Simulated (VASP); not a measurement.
# K2CdSe2F6 (P1) in VASP: further runs

Runs on K2CdSe2F6. Level: PBE. Tasks: single point.

All numbers are computed with VASP 6.6.1; they aren't measurements. Logs are shortened: lines on timing, memory, paths and dates and some standing lists are left out, and cuts for length are marked.

## (1) The cell of the first run

The typed cell holds 11 atoms: a = 5.777 Å, b = 5.871 Å, c = 7.370 Å, α = 112.68°, β = 91.36°, γ = 119.32°.

## (2) Single point, PBE

INCAR

```
SYSTEM = K2CdSe2F6
PREC = Accurate
ENCUT = 520
EDIFF = 1E-6
ISMEAR = -1
SIGMA = 0.05
LREAL = .False.
LASPH = .True.
NELM = 120
ALGO = Normal
ISIF = 2
LWAVE = .False.
LCHARG = .True.
GGA = PE
LELF = .True.
LVHAR = .True.
NBANDS = 53
GGA_COMPAT = .False.
```

KPOINTS

```
Automatic mesh
0
Gamma
  3 3 2
  0 0 0
```

POSCAR

```
K2CdSe2F6
1.0
    5.7768330000      0.0081830000     -0.0739240000
   -2.8813300000      5.1145620000      0.0582320000
   -0.0866760000     -3.3852040000      6.5464890000
K Cd Se F
2 1 2 6
Direct
    0.7875598819      0.6519524499      0.4343158725
    0.1993588123      0.3495540667      0.5808637528
   -0.0085513267      0.9723767546      0.9913943808
    0.6391353890      0.3115192041      0.9452418019
    0.3499417237      0.7246014894      0.0954922704
    0.7919704883      0.0182983537      0.7076775164
    0.8288848499      0.4865649660      0.6398209533
    0.2029160029     -0.1267659116      0.7101652802
    0.2806722194      1.1112367847      0.3108779183
    0.8733730219      1.0784085219      0.3331864366
    0.2569532228      0.4235194691      0.2970084612
```

Potentials or basis: VASP PAW PBE potentials, release 64 (K_sv, Cd, Se, F).

The run is started by

```sh
$ cat potpaw_PBE.64/K_sv/POTCAR potpaw_PBE.64/Cd/POTCAR potpaw_PBE.64/Se/POTCAR potpaw_PBE.64/F/POTCAR > POTCAR
$ mpirun -np 1 vasp_std > vasp.out
```

OUTCAR:

```text
SYSTEM = K2CdSe2F6
   PREC = Accurate
   ENCUT = 520
   EDIFF = 1E-6
   ISMEAR = -1
   LREAL = .False.
   LASPH = .True.
   NELM = 120
   ISIF = 2
   GGA = PE

 ion  position               nearest neighbor table
   1  0.788  0.652  0.434-   7 2.15   6 2.30   8 2.50  11 2.65  10 2.70   9 2.83   4 3.22   2 3.24
                             2 3.41   3 3.66
   2  0.199  0.350  0.581-  10 2.02   9 2.16  11 2.30   7 2.62   6 2.69   8 2.84   1 3.24   1 3.41

   3  0.991  0.972  0.991-  11 2.39   9 2.45   8 2.45   6 2.53  10 2.55   7 2.70   4 3.24   5 3.28
                             1 3.66
   4  0.639  0.312  0.945-   1 3.22   3 3.24
   5  0.350  0.725  0.095-   3 3.28
   6  0.792  0.018  0.708-   1 2.30   3 2.53   2 2.69
   7  0.829  0.487  0.640-   1 2.15   2 2.62   3 2.70
   8  0.203  0.873  0.710-   3 2.45   1 2.50   2 2.84
   9  0.281  0.111  0.311-   2 2.16   3 2.45   1 2.83
  10  0.873  0.078  0.333-   2 2.02   3 2.55   1 2.70
  11  0.257  0.424  0.297-   2 2.30   3 2.39   1 2.65

  LATTYP: Found a triclinic cell.
 ALAT       =     5.8706216014
 B/A-ratio  =     1.0023547785
 C/A-ratio  =     1.2681111324
 COS(alpha) =     0.0036877031
 COS(beta)  =     0.4068539111
 COS(gamma) =     0.5169084015

  Lattice vectors:

 A1 = (   2.8813300000,  -5.1145620000,  -0.0582320000)
 A2 = (  -2.8955030000,  -5.1227450000,   0.0156920000)
 A3 = (   2.9680060000,  -1.7293580000,  -6.6047210000)

Analysis of symmetry for initial positions (statically):
=====================================================================
 Subroutine PRICEL returns:
 Original cell was already a primitive cell.

 Routine SETGRP: Setting up the symmetry group for a
 triclinic supercell.

 Subroutine GETGRP returns: Found  1 space group operations
 (whereof  1 operations were pure point group operations)
 out of a pool of  2 trial point group operations.

The static configuration has the point symmetry C_1 .

Analysis of symmetry for dynamics (positions and initial velocities):
=====================================================================
 Subroutine PRICEL returns:
 Original cell was already a primitive cell.

 Routine SETGRP: Setting up the symmetry group for a
 triclinic supercell.

 Subroutine GETGRP returns: Found  1 space group operations
 (whereof  1 operations were pure point group operations)
 out of a pool of  2 trial point group operations.

The dynamic configuration has the point symmetry C_1 .

 Subroutine INISYM returns: Found  1 space group operations
 (whereof  1 operations are pure point group operations),
 and found     1 'primitive' translations

----------------------------------------------------------------------------------------

                                     Primitive cell

  volume of cell :     193.9616

  direct lattice vectors                    reciprocal lattice vectors
     5.776833000  0.008183000 -0.073924000     0.173640272  0.097223081  0.052573281
    -2.881330000  5.114562000  0.058232000     0.001014004  0.194943532  0.100819159
    -0.086676000 -3.385204000  6.546489000     0.001951754 -0.000636193  0.152450501

  length of vectors
     5.777311765  5.870621601  7.370457047     0.205832994  0.219473259  0.152464321

  position of ions in fractional coordinates (direct lattice)
     0.787559882  0.651952450  0.434315873
     0.199358812  0.349554067  0.580863753
     0.991448673  0.972376755  0.991394381
     0.639135389  0.311519204  0.945241802
     0.349941724  0.724601489  0.095492270
     0.791970488  0.018298354  0.707677516
     0.828884850  0.486564966  0.639820953
     0.202916003  0.873234088  0.710165280
     0.280672219  0.111236785  0.310877918
     0.873373022  0.078408522  0.333186437
     0.256953223  0.423519469  0.297008461

  ion indices of the primitive-cell ions
   primitive index   ion index
                 1           1
                 2           2
                 3           3
                 4           4
                 5           5
                 6           6
                 7           7
                 8           8
                 9           9
                10          10
                11          11

----------------------------------------------------------------------------------------

 KPOINTS: Automatic mesh

Automatic generation of k-mesh.
 Grid dimensions read from file:
 generate k-points for:    3    3    2

 Generating k-lattice:

  Cartesian coordinates                     Fractional coordinates (reciprocal lattice)
     0.057880091  0.032407694  0.017524427     0.333333333 -0.000000000  0.000000000
     0.000338001  0.064981177  0.033606386     0.000000000  0.333333333 -0.000000000
     0.000975877 -0.000318097  0.076225250     0.000000000 -0.000000000  0.500000000

  Length of vectors
     0.068610998  0.073157753  0.076232161

  Shift w.r.t. Gamma in fractional coordinates (k-lattice)
     0.000000000  0.000000000  0.000000000

 Subroutine IBZKPT returns following result:
 ===========================================

 Found     10 irreducible k-points:

 Following reciprocal coordinates:
            Coordinates               Weight
  0.000000  0.000000  0.000000      1.000000
  0.333333 -0.000000  0.000000      2.000000
  0.000000  0.333333 -0.000000      2.000000
  0.333333  0.333333  0.000000      2.000000
 -0.333333  0.333333 -0.000000      2.000000
  0.000000  0.000000  0.500000      1.000000
  0.333333 -0.000000  0.500000      2.000000
  0.000000  0.333333  0.500000      2.000000
  0.333333  0.333333  0.500000      2.000000
 -0.333333  0.333333  0.500000      2.000000
   k-points           NKPTS =     10   k-points in BZ     NKDIM =     10   number of bands    NBANDS=     53
   number of dos      NEDOS =    301   number of ions     NIONS =     11
   total plane-waves  NPLWV = 129024
   dimension x,y,z NGX =    48 NGY =   48 NGZ =   56
   dimension x,y,z NGXF=    96 NGYF=   96 NGZF=  112
   ions per type =               2   1   2   6
   NGX,Y,Z   is equivalent  to a cutoff of  13.81, 13.59, 12.63 a.u.
   NGXF,Y,Z  is equivalent  to a cutoff of  27.62, 27.19, 25.26 a.u.
 SYSTEM =  K2CdSe2F6
   PREC   = accura    normal or accurate (medium, high low for compatibility)
   ISTART =      0    job   : 0-new  1-cont  2-samecut
   ICHARG =      2    charge: 1-file 2-atom 10-const
   ISPIN  =      1    spin polarized calculation?
   LNONCOLLINEAR =      F non collinear calculations
   LSORBIT =      F    spin-orbit coupling
   LASPH  =      T    aspherical Exc in radial PAW
   ENCUT  =  520.0 eV  38.22 Ry    6.18 a.u.  10.74 10.92 13.70*2*pi/ulx,y,z
   NELM   =    120;   NELMIN=  2; NELMDL= -5     # of ELM steps
   EDIFF  = 0.1E-05   stopping-criterion for ELM
   LREAL  =      F    real-space projection
   EDIFFG = 0.1E-04   stopping-criterion for IOM
   NSW    =      0    number of steps for IOM
   IBRION =     -1    ionic relax: 0-MD 1-quasi-New 2-CG
   NFREE  =      0    steps in history (QN), initial steepest desc. (CG)
   ISIF   =      2    stress and relaxation
   ISYM   =      2    0-nonsym 1-usesym 2-fastsym
   POTIM  = 0.5000    time-step for ionic-motion
   TEBEG  =    0.0;   TEEND  =   0.0 temperature during run
   PSTRESS=    0.0 pullay stress
   NELECT =      84.0000    total number of electrons
   NUPDOWN=      -1.0000    fix difference up-down
   EMIN   =  10.00;   EMAX   =-10.00  energy-range for DOS
   EFERMI =   0.00;   METHOD = LEGACY
   ISMEAR =    -1;   SIGMA  =   0.05  broadening in eV -4-tet -1-fermi 0-gaus
   EFERMI_NEDOS =   21; number of points for ismear=-14 and -15
   IALGO  =     38    algorithm
   IMIX   =      4    mixing-type and parameters
     AMIX     =   0.40;   BMIX     =  1.00
     AMIX_MAG =   1.60;   BMIX_MAG =  1.00
  volume/ion in A,a.u.               =      17.63       118.99
  Fermi-wavevector in a.u.,A,eV,Ry     =   1.238595  2.340605 20.872936  1.534118
  Thomas-Fermi vector in A             =   2.373114
   LORBIT       =      0    0 simple, 1 ext, 2 COOP (PROOUT), +10 PAW based schemes
   GGA     = PE    functional components
   LHFCALC =     F    Hartree Fock is set to
   AEXX    =    0.0000 exact exchange contribution
   IVDW    =     0    specifies the selected vdW correction
   LEPSILON=     F    determine dielectric tensor
   LRPA    =     F    only Hartree local field effects (RPA)
 non-spin polarized calculation
  energy-cutoff  :      520.00
  volume of cell :      193.96
 maximum number of plane-waves:      5238
 NGX is ok and might be reduce to    48

 number of electron      83.9999997 magnetization

 Free energy of the ion-electron system (eV)
  ---------------------------------------------------
  ext. energy  EPLUGINS =         0.00000000
  ---------------------------------------------------
  free energy    TOTEN  =       -31.82112777 eV

  energy without entropy =      -31.79144754  energy(sigma->0) =      -31.80628765

 E-fermi :  -0.2929     XC(G=0):  -9.1311

 val. band max:       -0.2951579149   @ k =   0.0000   0.3333   0.5000
 cond. band min:      -0.1827264419   @ k =   0.3333  -0.0000   0.5000
 fundamental gap:      0.1124314730
 Fermi energy:        -0.2929236628

 k-point     1 :       0.0000    0.0000    0.0000
  band No.  band energies     occupation
      1     -27.1786      2.00000
      2     -26.8837      2.00000
      3     -22.5189      2.00000
      4     -21.9039      2.00000
      5     -21.4006      2.00000
      6     -21.2146      2.00000
[... 45 lines left out ...]
     52       9.5983      0.00000
     53       9.6818      0.00000

 k-point     2 :       0.3333   -0.0000    0.0000
  band No.  band energies     occupation
      1     -27.1613      2.00000
      2     -26.9006      2.00000
      3     -22.5166      2.00000
      4     -21.8930      2.00000
      5     -21.4138      2.00000
      6     -21.2169      2.00000
[... 440 lines left out ...]
 k-point    10 :      -0.3333    0.3333    0.5000
  band No.  band energies     occupation
      1     -27.1690      2.00000
      2     -26.8919      2.00000
      3     -22.5089      2.00000
      4     -21.9000      2.00000
      5     -21.4129      2.00000
      6     -21.2335      2.00000
[... 45 lines left out ...]
     52       8.9794      0.00000
     53       9.4265      0.00000

------------------------ aborting loop because EDIFF is reached ----------------------------------------

  FORCE on cell =-STRESS in cart. coord.  units (eV):
  Direction    XX          YY          ZZ          XY          YZ          ZX
  --------------------------------------------------------------------------------------
  -------------------------------------------------------------------------------------
  Total        2.1075508      5.1211362      6.6710661      0.6322599     -1.3171140      2.2789959
  in kB       17.4089590     42.3020162     55.1048712      5.2226437    -10.8797297     18.8251434
  external PRESSURE =      38.2719488 kB  Pullay stress =       0.0000000 kB

 VOLUME and BASIS-vectors are now :
 -----------------------------------------------------------------------------
  energy-cutoff  :      520.00
  volume of cell :      193.96
      direct lattice vectors                 reciprocal lattice vectors
     5.776833000  0.008183000 -0.073924000     0.173640272  0.097223081  0.052573281
    -2.881330000  5.114562000  0.058232000     0.001014004  0.194943532  0.100819159
    -0.086676000 -3.385204000  6.546489000     0.001951754 -0.000636193  0.152450501

 POSITION                                       TOTAL-FORCE (eV/Angst)
 -----------------------------------------------------------------------------------
      2.63347      1.87065      2.82299        -0.135603      0.821402     -2.120193
      0.09414     -0.17689      3.80824         0.653723      0.862757      5.278092
      2.83977      1.62532      6.47348        -0.072769     -0.039892     -0.089501
      2.71266     -1.60132      6.15891         0.188817      0.064931     -1.365641
     -0.07454      3.38562      0.64146        -0.010400     -0.188281      1.034342
      4.46102     -2.29556      4.57532        -0.574049     -0.154272      2.099568
      3.33092      0.32942      4.15564        -0.588119     -2.142603      1.997422
     -1.40542      2.06382      4.68494         1.062149      1.646510      1.693701
      1.27394     -0.48116      2.02089         3.482968     -2.392154     -2.568362
      4.79053     -0.71973      2.12120        -3.377822     -2.052860     -4.050332
      0.23833      1.16279      1.95003        -0.628895      3.574462     -1.909098
 -----------------------------------------------------------------------------------
    total drift:                                0.000253      0.000390     -0.000056

  FREE ENERGIE OF THE ION-ELECTRON SYSTEM (eV)
  ---------------------------------------------------
  free  energy   TOTEN  =       -31.8211277673 eV

  energy  without entropy=      -31.7914475358  energy(sigma->0) =      -31.80628765
```

Run time: 6.3 min. Hardware: 1 thread of Intel Xeon 8259CL, shared host; peak memory 0.4 GiB.

What came out:

```yaml
Free_energy: -31.8211 eV
Pressure: 3.8 GPa
Largest_force: 5.659 eV/Å
Band_gap_on_the_k_mesh: zero (bands 42 and 43 overlap by 0.09 eV)
```

Forces on the atoms (eV/Å):
```
K   -0.136  0.821 -2.120
K    0.654  0.863  5.278
Cd  -0.073 -0.040 -0.090
Se   0.189  0.065 -1.366
Se  -0.010 -0.188  1.034
F   -0.574 -0.154  2.100
F   -0.588 -2.143  1.997
F    1.062  1.647  1.694
F    3.483 -2.392 -2.568
F   -3.378 -2.053 -4.050
F   -0.629  3.574 -1.909
```

Stress tensor (GPa, compression positive):
```
 1.74  0.52  1.88
 0.52  4.23 -1.09
 1.88 -1.09  5.51
```

Caveat: the k points lie up to 0.48 Å⁻¹ apart; forces of over 1 eV/Å act on the atoms, so gaps and moduli don't describe the material at rest.

[end of part 1 of 2]

The gap in the log of VASP goes by the Fermi energy; the results here count the filled bands.